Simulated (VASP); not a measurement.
# Fe (Im-3m) in VASP: a series of runs, part 2 of 3

VASP 6.6.1. Earlier steps stand in the parts before.

**6. Single point, r2SCAN**

This run uses another cell than the first one, of 11.42 Å³/atom.

File POSCAR:

```
Fe
1.0
   -1.4185376471      1.4185376471      1.4185376471
    1.4185376471     -1.4185376471      1.4185376471
    1.4185376471      1.4185376471     -1.4185376471
Fe
1
Direct
    0.0000000000      0.0000000000      0.0000000000
```

File INCAR.step1:

```
SYSTEM = Fe
ALGO = Normal
EDIFF = 1E-5
ENCUT = 660
GGA = PE
GGA_COMPAT = .False.
ISMEAR = 1
LASPH = .True.
LCHARG = .False.
LREAL = .False.
LWAVE = .True.
NBANDS = 10
NELM = 120
PREC = Accurate
SIGMA = 0.1
```

File INCAR.step2:

```
SYSTEM = Fe
ALGO = Normal
EDIFF = 1E-6
ENCUT = 660
GGA_COMPAT = .False.
ISIF = 2
ISMEAR = 1
ISTART = 1
LASPH = .True.
LCHARG = .False.
LMIXTAU = .True.
LREAL = .False.
LWAVE = .False.
METAGGA = R2SCAN
NBANDS = 10
NELM = 120
PREC = Accurate
SIGMA = 0.1
```

File KPOINTS:

```
k-points
0
Gamma
  14 14 14
  0 0 0
```

Potentials or basis: VASP PAW PBE potentials, release 64 (Fe).

Launch:

```
> cat potpaw_PBE.64/Fe/POTCAR > POTCAR
> cp INCAR.step1 INCAR
> mpirun -np 1 vasp_std > vasp.out
> cp INCAR.step2 INCAR
> mpirun -np 1 vasp_std > vasp.out
```

OUTCAR:

```text
SYSTEM = Fe
   EDIFF = 1E-6
   ENCUT = 660
   ISIF = 2
   ISMEAR = 1
   ISTART = 1
   LASPH = .True.
   LREAL = .False.
   METAGGA = R2SCAN
   NELM = 120
   PREC = Accurate

 ion  position               nearest neighbor table
   1  0.000  0.000  0.000-

  LATTYP: Found a body centered cubic cell.
 ALAT       =     2.8370752942

  Lattice vectors:

 A1 = (  -1.4185376471,   1.4185376471,   1.4185376471)
 A2 = (   1.4185376471,  -1.4185376471,   1.4185376471)
 A3 = (   1.4185376471,   1.4185376471,  -1.4185376471)

Analysis of symmetry for initial positions (statically):
=====================================================================
 Subroutine PRICEL returns:
 Original cell was already a primitive cell.

 Routine SETGRP: Setting up the symmetry group for a
 body centered cubic supercell.

 Subroutine GETGRP returns: Found 48 space group operations
 (whereof 48 operations were pure point group operations)
 out of a pool of 48 trial point group operations.

The static configuration has the point symmetry O_h .

Analysis of symmetry for dynamics (positions and initial velocities):
=====================================================================
 Subroutine PRICEL returns:
 Original cell was already a primitive cell.

 Routine SETGRP: Setting up the symmetry group for a
 body centered cubic supercell.

 Subroutine GETGRP returns: Found 48 space group operations
 (whereof 48 operations were pure point group operations)
 out of a pool of 48 trial point group operations.

The dynamic configuration has the point symmetry O_h .

 Subroutine INISYM returns: Found 48 space group operations
 (whereof 48 operations are pure point group operations),
 and found     1 'primitive' translations

----------------------------------------------------------------------------------------

                                     Primitive cell

  volume of cell :      11.4178

  direct lattice vectors                    reciprocal lattice vectors
    -1.418537647  1.418537647  1.418537647     0.000000000  0.352475665  0.352475665
     1.418537647 -1.418537647  1.418537647     0.352475665  0.000000000  0.352475665
     1.418537647  1.418537647 -1.418537647     0.352475665  0.352475665  0.000000000

  length of vectors
     2.456979277  2.456979277  2.456979277     0.498475865  0.498475865  0.498475865

  position of ions in fractional coordinates (direct lattice)
     0.000000000  0.000000000  0.000000000

  ion indices of the primitive-cell ions
   primitive index   ion index
                 1           1

----------------------------------------------------------------------------------------

 KPOINTS: k-points

Automatic generation of k-mesh.
 Grid dimensions read from file:
 generate k-points for:   14   14   14

 Generating k-lattice:

  Cartesian coordinates                     Fractional coordinates (reciprocal lattice)
     0.000000000  0.025176833  0.025176833     0.071428571  0.000000000  0.000000000
     0.025176833  0.000000000  0.025176833     0.000000000  0.071428571  0.000000000
     0.025176833  0.025176833  0.000000000     0.000000000  0.000000000  0.071428571

  Length of vectors
     0.035605419  0.035605419  0.035605419

  Shift w.r.t. Gamma in fractional coordinates (k-lattice)
     0.000000000  0.000000000  0.000000000

 Subroutine IBZKPT returns following result:
 ===========================================

 Found    104 irreducible k-points:

 Following reciprocal coordinates:
            Coordinates               Weight
  0.000000  0.000000  0.000000      1.000000
  0.071429  0.000000  0.000000     12.000000
  0.142857  0.000000  0.000000     12.000000
  0.214286  0.000000  0.000000     12.000000
  0.285714  0.000000  0.000000     12.000000
  0.357143  0.000000  0.000000     12.000000
[... 16 lines left out ...]
  0.285714  0.285714  0.000000     24.000000
  0.357143  0.285714  0.000000     24.000000
 [... further k-points ...]
   k-points           NKPTS =    104   k-points in BZ     NKDIM =    104   number of bands    NBANDS=     10
   number of dos      NEDOS =    301   number of ions     NIONS =      1
   total plane-waves  NPLWV =  13824
   dimension x,y,z NGX =    24 NGY =   24 NGZ =   24
   dimension x,y,z NGXF=    48 NGYF=   48 NGZF=   48
   ions per type =               1
   NGX,Y,Z   is equivalent  to a cutoff of  16.24, 16.24, 16.24 a.u.
   NGXF,Y,Z  is equivalent  to a cutoff of  32.48, 32.48, 32.48 a.u.
 SYSTEM =  Fe
   PREC   = accura    normal or accurate (medium, high low for compatibility)
   ISTART =      1    job   : 0-new  1-cont  2-samecut
   ICHARG =      0    charge: 1-file 2-atom 10-const
   ISPIN  =      1    spin polarized calculation?
   LNONCOLLINEAR =      F non collinear calculations
   LSORBIT =      F    spin-orbit coupling
   LASPH  =      T    aspherical Exc in radial PAW
   ENCUT  =  660.0 eV  48.51 Ry    6.96 a.u.   5.15  5.15  5.15*2*pi/ulx,y,z
   NELM   =    120;   NELMIN=  2; NELMDL=  0     # of ELM steps
   EDIFF  = 0.1E-05   stopping-criterion for ELM
   LREAL  =      F    real-space projection
   EDIFFG = 0.1E-04   stopping-criterion for IOM
   NSW    =      0    number of steps for IOM
   IBRION =     -1    ionic relax: 0-MD 1-quasi-New 2-CG
   NFREE  =      0    steps in history (QN), initial steepest desc. (CG)
   ISIF   =      2    stress and relaxation
   ISYM   =      2    0-nonsym 1-usesym 2-fastsym
   POTIM  = 0.5000    time-step for ionic-motion
   TEBEG  =    0.0;   TEEND  =   0.0 temperature during run
   PSTRESS=    0.0 pullay stress
   NELECT =       8.0000    total number of electrons
   NUPDOWN=      -1.0000    fix difference up-down
   EMIN   =  10.00;   EMAX   =-10.00  energy-range for DOS
   EFERMI =   0.00;   METHOD = LEGACY
   ISMEAR =     1;   SIGMA  =   0.10  broadening in eV -4-tet -1-fermi 0-gaus
   EFERMI_NEDOS =   21; number of points for ismear=-14 and -15
   IALGO  =     38    algorithm
   IMIX   =      4    mixing-type and parameters
     AMIX     =   0.40;   BMIX     =  1.00
     AMIX_MAG =   1.60;   BMIX_MAG =  1.00
  volume/ion in A,a.u.               =      11.42        77.05
  Fermi-wavevector in a.u.,A,eV,Ry     =   1.454043  2.747743 28.766002  2.114242
  Thomas-Fermi vector in A             =   2.571240
   LORBIT       =      0    0 simple, 1 ext, 2 COOP (PROOUT), +10 PAW based schemes
   METAGGA = R2SCAN    functional components
   LHFCALC =     F    Hartree Fock is set to
   AEXX    =    0.0000 exact exchange contribution
   IVDW    =     0    specifies the selected vdW correction
   LEPSILON=     F    determine dielectric tensor
   LRPA    =     F    only Hartree local field effects (RPA)
 non-spin polarized calculation
 Methfessel and Paxton  Order N= 1 SIGMA  =   0.10
  energy-cutoff  :      660.00
  volume of cell :       11.42
 maximum number of plane-waves:       466
 NGX is ok and might be reduce to    24

 number of electron       8.0000002 magnetization

 Free energy of the ion-electron system (eV)
  ---------------------------------------------------
  ext. energy  EPLUGINS =         0.00000000
  ---------------------------------------------------
  free energy    TOTEN  =       -13.18537913 eV

  energy without entropy =      -13.18626382  energy(sigma->0) =      -13.18567402

 E-fermi :   5.7100     XC(G=0): -14.2729

 val. band max:        5.7069398761   @ k =  -0.4286   0.5000   0.2857
 cond. band min:       5.7265742105   @ k =   0.0000   0.0000   0.0000
 fundamental gap:      0.0196343344
 Fermi energy:         5.7099616046

 k-point     1 :       0.0000    0.0000    0.0000
  band No.  band energies     occupation
      1      -3.1826      2.00000
      2       3.9670      2.00000
      3       3.9670      2.00000
      4       3.9670      2.00000
      5       5.7266      0.72308
      6       5.7266      0.72307
      7      31.6841      0.00000
      8      31.6842      0.00000
      9      31.6842      0.00000
     10      36.9642      0.00000
[... 287 lines left out ...]
 k-point    24 :       0.3571    0.2857    0.0000
  band No.  band energies     occupation
      1       2.3176      2.00000
      2       2.8982      2.00000
      3       3.2521      2.00000
      4       5.7468      0.42159
      5       5.9398     -0.00542
      6      11.8265      0.00000
      7      13.7475      0.00000
      8      16.3674      0.00000
      9      25.7930      0.00000
     10      34.4872      0.00000

 [... further k-points ...]

------------------------ aborting loop because EDIFF is reached ----------------------------------------

  FORCE on cell =-STRESS in cart. coord.  units (eV):
  Direction    XX          YY          ZZ          XY          YZ          ZX
  --------------------------------------------------------------------------------------
  -------------------------------------------------------------------------------------
  Total       -1.8987158     -1.8987158     -1.8987158      0.0000000     -0.0000000     -0.0000000
  in kB     -266.4329598   -266.4329598   -266.4329598      0.0000000     -0.0000000     -0.0000000
  external PRESSURE =    -266.4329598 kB  Pullay stress =       0.0000000 kB

 VOLUME and BASIS-vectors are now :
 -----------------------------------------------------------------------------
  energy-cutoff  :      660.00
  volume of cell :       11.42
      direct lattice vectors                 reciprocal lattice vectors
    -1.418537647  1.418537647  1.418537647     0.000000000  0.352475665  0.352475665
     1.418537647 -1.418537647  1.418537647     0.352475665  0.000000000  0.352475665
     1.418537647  1.418537647 -1.418537647     0.352475665  0.352475665  0.000000000

 POSITION                                       TOTAL-FORCE (eV/Angst)
 -----------------------------------------------------------------------------------
      0.00000      0.00000      0.00000        -0.000000      0.000000      0.000000
 -----------------------------------------------------------------------------------
    total drift:                                0.000000      0.000000     -0.000000

  FREE ENERGIE OF THE ION-ELECTRON SYSTEM (eV)
  ---------------------------------------------------
  free  energy   TOTEN  =       -13.1853791251 eV

  energy  without entropy=      -13.1862638233  energy(sigma->0) =      -13.18567402
```

OUTCAR.step1:

```text
SYSTEM = Fe
   EDIFF = 1E-5
   ENCUT = 660
   GGA = PE
   ISMEAR = 1
   LASPH = .True.
[... 530 lines left out ...]
 -----------------------------------------------------------------------------------
      0.00000      0.00000      0.00000         0.000000      0.000000     -0.000000
 -----------------------------------------------------------------------------------
    total drift:                               -0.000000      0.000000     -0.000000

  FREE ENERGIE OF THE ION-ELECTRON SYSTEM (eV)
  ---------------------------------------------------
  free  energy   TOTEN  =        -7.7024801812 eV

  energy  without entropy=       -7.7037480758  energy(sigma->0) =       -7.70290281
```

OSZICAR.step1:

```text
N       E                     dE             d eps       ncg     rms          rms(c)
DAV:   1     0.209824305146E+02    0.20982E+02   -0.48655E+03  2152   0.122E+03
DAV:   2    -0.852049532500E+01   -0.29503E+02   -0.28242E+02  2096   0.145E+02
DAV:   3    -0.922202824580E+01   -0.70153E+00   -0.69690E+00  2362   0.273E+01
DAV:   4    -0.922531199688E+01   -0.32838E-02   -0.32827E-02  2254   0.175E+00
DAV:   5    -0.922533503658E+01   -0.23040E-04   -0.23040E-04  2272   0.145E-01    0.110E+01
DAV:   6    -0.786130662947E+01    0.13640E+01   -0.13922E+01  2258   0.570E+01    0.280E+00
DAV:   7    -0.771941142813E+01    0.14190E+00   -0.10945E+00  2278   0.151E+01    0.834E-01
DAV:   8    -0.770593226220E+01    0.13479E-01   -0.16456E-02  3124   0.136E+00    0.311E-01
DAV:   9    -0.770247456347E+01    0.34577E-02   -0.23004E-03  2480   0.339E-01    0.607E-02
DAV:  10    -0.770248621199E+01   -0.11649E-04   -0.80578E-06  1776   0.324E-02    0.334E-02
DAV:  11    -0.770248018118E+01    0.60308E-05   -0.71269E-07  1104   0.829E-03
   1 F= -.77024802E+01 E0= -.77029028E+01  d E =0.126789E-02
```

Wall time 45 s (1 thread of Intel Xeon 8481C, shared host); peak memory 0.16 GiB.

What came out:

```
Free energy            : -13.1854 eV
Pressure               : -26.6 GPa
Band gap on the k mesh : zero (bands 4 and 5 overlap by 1.67 eV)
```

Levels at points of the mesh, in eV from the Fermi level:
```csv
k point,band 1,band 2,band 3,band 4,band 5,band 6,band 7,band 8,band 9
"(0.00, 0.00, 0.00)",-8.89,-1.74,-1.74,-1.74,0.02,0.02,25.97,25.97,25.97
"(0.50, 0.00, 0.00)",-4.65,-2.93,-0.06,0.24,0.36,1.10,8.03,19.14,21.40
"(0.50, 0.50, 0.50)",-4.26,-4.26,0.81,0.81,0.81,10.40,10.40,10.40,16.27
```

Caveat: the cell stands under tension; the PAW data sets were made with another functional, which shifts forces and pressure a little; the run has no spin polarisation. Spin polarisation is off, so any magnetic state and its effect on volume and gap are missing.

(Continued in part 3 of 3.)

The gap in the log of VASP goes by the Fermi energy; the results here count the filled bands.